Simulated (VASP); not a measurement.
# MgO in VASP: single point with PBE+D3(BJ)

Aim: the single point of MgO with PBE+D3(BJ).

Program: VASP 6.6.1. These are calculated values, not measurements. Logs are shortened: lines on timing, memory, paths and dates and some standing lists are left out, and cuts for length are marked.

## (1) The cell of the first run

The cell holds a slab with vacuum, 4 atoms: a = 3.295 Å, b = 3.295 Å, c = 17.500 Å, α = 90.00°, β = 90.00°, γ = 120.00°.

## (2) Single point, PBE+D3(BJ) (layers slid over each other)

Contents of INCAR:

```
ALGO = Normal ; DIPOL = 0.5 0.5 0.374
EDIFF = 1E-6 ; ENCUT = 520
GGA = PE ; GGA_COMPAT = False
IDIPOL = 3 ; ISIF = 2
ISMEAR = 0 ; IVDW = 12
LASPH = True ; LCHARG = False
LDIPOL = True ; LREAL = False
LWAVE = False ; NBANDS = 16
NELM = 120 ; NELMDL = -8
PREC = Accurate ; SIGMA = 0.05
```

Contents of KPOINTS:

```
k-points
0
Gamma
  9 9 1
```

Contents of POSCAR:

```
MgO
1.0
    3.2945171183      0.0000000000      0.0000000000
   -1.6472585592      2.8531355176      0.0000000000
    0.0000000000      0.0000000000     17.5000000000
Mg O
2 2
Direct
    0.3333333333      0.6666666667      0.2571428571
    0.3333333333      0.8333333333      0.4914285714
    0.6666666667      0.3333333333      0.2571428571
    0.0000000000      1.1666666667      0.4914285714
```

Potentials or basis: VASP PAW PBE potentials, release 64 (Mg, O).

Launch:

```bash
> cat potpaw_PBE.64/Mg/POTCAR potpaw_PBE.64/O/POTCAR > POTCAR
> mpirun -np 1 vasp_std > vasp.out
```

OUTCAR:

```text
EDIFF = 1E-6
   ENCUT = 520
   GGA = PE
   ISIF = 2
   ISMEAR = 0
   IVDW = 12
   LASPH = True
   LREAL = False
   NELM = 120
   NELMDL = -8
   PREC = Accurate
 IVDW          = 12

 ion  position               nearest neighbor table
   1  0.333  0.667  0.257-   3 1.90   3 1.90   3 1.90
   2  0.333  0.833  0.491-   4 1.90   4 1.90   4 1.90
   3  0.667  0.333  0.257-   1 1.90   1 1.90   1 1.90
   4  0.000  0.167  0.491-   2 1.90   2 1.90   2 1.90

  LATTYP: Found a hexagonal cell.
 ALAT       =     3.2945171183
 C/A-ratio  =     5.3118558416

  Lattice vectors:

 A1 = (   3.2945171183,   0.0000000000,   0.0000000000)
 A2 = (  -1.6472585592,   2.8531355176,   0.0000000000)
 A3 = (   0.0000000000,   0.0000000000,  17.5000000000)

Analysis of symmetry for initial positions (statically):
=====================================================================
 Subroutine PRICEL returns:
 Original cell was already a primitive cell.

 Routine SETGRP: Setting up the symmetry group for a
 hexagonal supercell.

 Subroutine GETGRP returns: Found  2 space group operations
 (whereof  1 operations were pure point group operations)
 out of a pool of 24 trial point group operations.

The static configuration has the point symmetry C_1 .
 The point group associated with its full space group is S_2 .

Analysis of symmetry for dynamics (positions and initial velocities):
=====================================================================
 Subroutine PRICEL returns:
 Original cell was already a primitive cell.

 Routine SETGRP: Setting up the symmetry group for a
 hexagonal supercell.

 Subroutine GETGRP returns: Found  2 space group operations
 (whereof  1 operations were pure point group operations)
 out of a pool of 24 trial point group operations.

The dynamic configuration has the point symmetry C_1 .
 The point group associated with its full space group is S_2 .

 Subroutine INISYM returns: Found  2 space group operations
 (whereof  1 operations are pure point group operations),
 and found     1 'primitive' translations

----------------------------------------------------------------------------------------

                                     Primitive cell

  volume of cell :     164.4948

  direct lattice vectors                    reciprocal lattice vectors
     3.294517118  0.000000000  0.000000000     0.303534620  0.175245794  0.000000000
    -1.647258559  2.853135518  0.000000000     0.000000000  0.350491589  0.000000000
     0.000000000  0.000000000 17.500000000     0.000000000  0.000000000  0.057142857

  length of vectors
     3.294517118  3.294517118 17.500000000     0.350491589  0.350491589  0.057142857

  position of ions in fractional coordinates (direct lattice)
     0.333333333  0.666666667  0.257142857
     0.333333333  0.833333333  0.491428571
     0.666666667  0.333333333  0.257142857
     1.000000000  0.166666667  0.491428571

  ion indices of the primitive-cell ions
   primitive index   ion index
                 1           1
                 2           2
                 3           3
                 4           4

----------------------------------------------------------------------------------------

 KPOINTS: k-points

Automatic generation of k-mesh.
 Grid dimensions read from file:
 generate k-points for:    9    9    1

 Generating k-lattice:

  Cartesian coordinates                     Fractional coordinates (reciprocal lattice)
     0.033726069  0.019471755  0.000000000     0.111111111 -0.000000000  0.000000000
     0.000000000  0.038943510  0.000000000     0.000000000  0.111111111  0.000000000
     0.000000000  0.000000000  0.057142857     0.000000000  0.000000000  1.000000000

  Length of vectors
     0.038943510  0.038943510  0.057142857

  Shift w.r.t. Gamma in fractional coordinates (k-lattice)
     0.000000000  0.000000000  0.000000000

 Subroutine IBZKPT returns following result:
 ===========================================

 Found     41 irreducible k-points:

 Following reciprocal coordinates:
            Coordinates               Weight
  0.000000  0.000000  0.000000      1.000000
  0.111111 -0.000000  0.000000      2.000000
  0.000000  0.111111  0.000000      2.000000
 -0.111111  0.111111  0.000000      2.000000
  0.222222 -0.000000  0.000000      2.000000
  0.000000  0.222222  0.000000      2.000000
[... 16 lines left out ...]
  0.333333  0.111111  0.000000      2.000000
 -0.111111  0.444444  0.000000      2.000000
 [... further k-points ...]
   k-points           NKPTS =     41   k-points in BZ     NKDIM =     41   number of bands    NBANDS=     16
   number of dos      NEDOS =    301   number of ions     NIONS =      4
   total plane-waves  NPLWV = 109760
   dimension x,y,z NGX =    28 NGY =   28 NGZ =  140
   dimension x,y,z NGXF=    56 NGYF=   56 NGZF=  280
   ions per type =               2   2
   NGX,Y,Z   is equivalent  to a cutoff of  14.13, 14.13, 13.30 a.u.
   NGXF,Y,Z  is equivalent  to a cutoff of  28.26, 28.26, 26.60 a.u.
 SYSTEM =  unknown system
   PREC   = accura    normal or accurate (medium, high low for compatibility)
   ISTART =      0    job   : 0-new  1-cont  2-samecut
   ICHARG =      2    charge: 1-file 2-atom 10-const
   ISPIN  =      1    spin polarized calculation?
   LNONCOLLINEAR =      F non collinear calculations
   LSORBIT =      F    spin-orbit coupling
   LASPH  =      T    aspherical Exc in radial PAW
   ENCUT  =  520.0 eV  38.22 Ry    6.18 a.u.   6.13  6.13 32.54*2*pi/ulx,y,z
   NELM   =    120;   NELMIN=  2; NELMDL= -8     # of ELM steps
   EDIFF  = 0.1E-05   stopping-criterion for ELM
   LREAL  =      F    real-space projection
   EDIFFG = 0.1E-04   stopping-criterion for IOM
   NSW    =      0    number of steps for IOM
   IBRION =     -1    ionic relax: 0-MD 1-quasi-New 2-CG
   NFREE  =      0    steps in history (QN), initial steepest desc. (CG)
   ISIF   =      2    stress and relaxation
   ISYM   =      2    0-nonsym 1-usesym 2-fastsym
   POTIM  = 0.5000    time-step for ionic-motion
   TEBEG  =    0.0;   TEEND  =   0.0 temperature during run
   PSTRESS=    0.0 pullay stress
   NELECT =      16.0000    total number of electrons
   NUPDOWN=      -1.0000    fix difference up-down
   EMIN   =  10.00;   EMAX   =-10.00  energy-range for DOS
   EFERMI =   0.00;   METHOD = LEGACY
   ISMEAR =     0;   SIGMA  =   0.05  broadening in eV -4-tet -1-fermi 0-gaus
   EFERMI_NEDOS =   21; number of points for ismear=-14 and -15
   IALGO  =     38    algorithm
   IMIX   =      4    mixing-type and parameters
     AMIX     =   0.40;   BMIX     =  1.00
     AMIX_MAG =   1.60;   BMIX_MAG =  1.00
  volume/ion in A,a.u.               =      41.12       277.52
  Fermi-wavevector in a.u.,A,eV,Ry     =   0.752889  1.422753  7.712344  0.566841
  Thomas-Fermi vector in A             =   1.850203
   LORBIT       =      0    0 simple, 1 ext, 2 COOP (PROOUT), +10 PAW based schemes
   GGA     = PE    functional components
   LHFCALC =     F    Hartree Fock is set to
   AEXX    =    0.0000 exact exchange contribution
   IVDW    =    12    specifies the selected vdW correction
   LEPSILON=     F    determine dielectric tensor
   LRPA    =     F    only Hartree local field effects (RPA)
 non-spin polarized calculation
 Gauss-broadening in eV      SIGMA  =   0.05
  energy-cutoff  :      520.00
  volume of cell :      164.49
 maximum number of plane-waves:      4470
 NGX is ok and might be reduce to    28
   NGX = 13   NGY = 13   NGZ = 65

 dipolmoment           0.000000      0.000000     -0.000008 electrons x Angstroem

 number of electron      15.9999998 magnetization

 dipolmoment           0.000000      0.000000      0.000001 electrons x Angstroem

 Free energy of the ion-electron system (eV)
  ---------------------------------------------------
  ext. energy  EPLUGINS =         0.00000000
  ---------------------------------------------------
  free energy    TOTEN  =       -21.96751387 eV

  energy without entropy =      -21.96751387  energy(sigma->0) =      -21.96751387

 E-fermi :  -3.3815     XC(G=0):  -3.8350

 val. band max:       -3.6354793733   @ k =   0.3333   0.3333   0.0000
 cond. band min:      -0.6636616850   @ k =   0.0000   0.0000   0.0000
 fundamental gap:      2.9718176883
 Fermi energy:        -3.3815324793

 k-point     1 :       0.0000    0.0000    0.0000
  band No.  band energies     occupation
      1     -19.0196      2.00000
      2     -19.0044      2.00000
      3      -4.8680      2.00000
      4      -4.3956      2.00000
      5      -3.9929      2.00000
      6      -3.9926      2.00000
[... 8 lines left out ...]
     15       4.9040      0.00000
     16       7.6575      0.00000

 k-point     2 :       0.1111   -0.0000    0.0000
  band No.  band energies     occupation
      1     -18.9730      2.00000
      2     -18.9587      2.00000
      3      -4.7727      2.00000
      4      -4.3685      2.00000
      5      -4.3187      2.00000
      6      -4.2513      2.00000
[... 8 lines left out ...]
     15       5.1131      0.00000
     16       7.8613      0.00000

 k-point     3 :       0.0000    0.1111    0.0000
  band No.  band energies     occupation
      1     -18.9730      2.00000
      2     -18.9586      2.00000
      3      -4.7728      2.00000
      4      -4.3651      2.00000
      5      -4.3242      2.00000
      6      -4.2517      2.00000
[... 8 lines left out ...]
     15       5.1125      0.00000
     16       7.8638      0.00000
[... 362 lines left out ...]
 k-point    23 :       0.3333    0.1111    0.0000
  band No.  band energies     occupation
      1     -18.6390      2.00000
      2     -18.6328      2.00000
      3      -5.7712      2.00000
      4      -5.7238      2.00000
      5      -4.3612      2.00000
      6      -4.3502      2.00000
[... 8 lines left out ...]
     15       6.0707      0.00000
     16       6.6970      0.00000

 k-point    24 :      -0.1111    0.4444    0.0000
  band No.  band energies     occupation
      1     -18.6397      2.00000
      2     -18.6321      2.00000
      3      -5.7826      2.00000
      4      -5.7131      2.00000
      5      -4.3627      2.00000
      6      -4.3485      2.00000
[... 8 lines left out ...]
     15       6.0485      0.00000
     16       6.8620      0.00000

 [... further k-points ...]

------------------------ aborting loop because EDIFF is reached ----------------------------------------

 vacuum level on the upper side and lower side of the slab       (xc-potential included)        -0.026        -0.020

 Edisp (eV)   -0.42311

 E8    (eV) :    -0.1705

  FORCE on cell =-STRESS in cart. coord.  units (eV):
  Direction    XX          YY          ZZ          XY          YZ          ZX
  --------------------------------------------------------------------------------------
  -------------------------------------------------------------------------------------
  Total      -0.13750    -0.22674    -0.32159    -0.03565     0.08072    -0.00503
  in kB      -1.33929    -2.20843    -3.13231    -0.34724     0.78623    -0.04903
  external pressure =       -2.23 kB  Pullay stress =        0.00 kB

 VOLUME and BASIS-vectors are now :
 -----------------------------------------------------------------------------
  energy-cutoff  :      520.00
  volume of cell :      164.49
      direct lattice vectors                 reciprocal lattice vectors
     3.294517118  0.000000000  0.000000000     0.303534620  0.175245794  0.000000000
    -1.647258559  2.853135518  0.000000000     0.000000000  0.350491589  0.000000000
     0.000000000  0.000000000 17.500000000     0.000000000  0.000000000  0.057142857

 POSITION                                       TOTAL-FORCE (eV/Angst)
 -----------------------------------------------------------------------------------
     -0.00000      1.90209      4.50000         0.006425     -0.016094      0.066566
     -0.27454      2.37761      8.60000        -0.006425      0.016094     -0.066566
      1.64726      0.95105      4.50000        -0.005203     -0.003580     -0.000239
     -0.27454      0.47552      8.60000         0.005203      0.003580      0.000239
 -----------------------------------------------------------------------------------
    total drift:                               -0.000007      0.000026      0.000055

  FREE ENERGIE OF THE ION-ELECTRON SYSTEM (eV)
  ---------------------------------------------------
  free  energy   TOTEN  =       -22.3906257858 eV

  energy  without entropy=      -22.3906257858  energy(sigma->0) =      -22.39062579

 vacuum level on the upper side and lower side of the slab         1.827         1.833
```

It took 2.4 min on 1 thread of Intel Xeon (Emerald Rapids), shared host; peak memory 0.37 GiB.

Results:

```
Free energy                : -22.3906 eV
Largest force              : 0.069 eV/Å
Band gap on the k mesh     : 2.97 eV (least direct gap 3.32 eV)
Dispersion energy per atom : -0.106 eV
```

Forces in eV/Å, atoms in the order of the input:
```
Mg   0.006 -0.016  0.067
Mg  -0.006  0.016 -0.067
O   -0.005 -0.004  0.000
O    0.005  0.004  0.000
```

Caveat: the cell differs from its parent crystal (layers slid over each other).
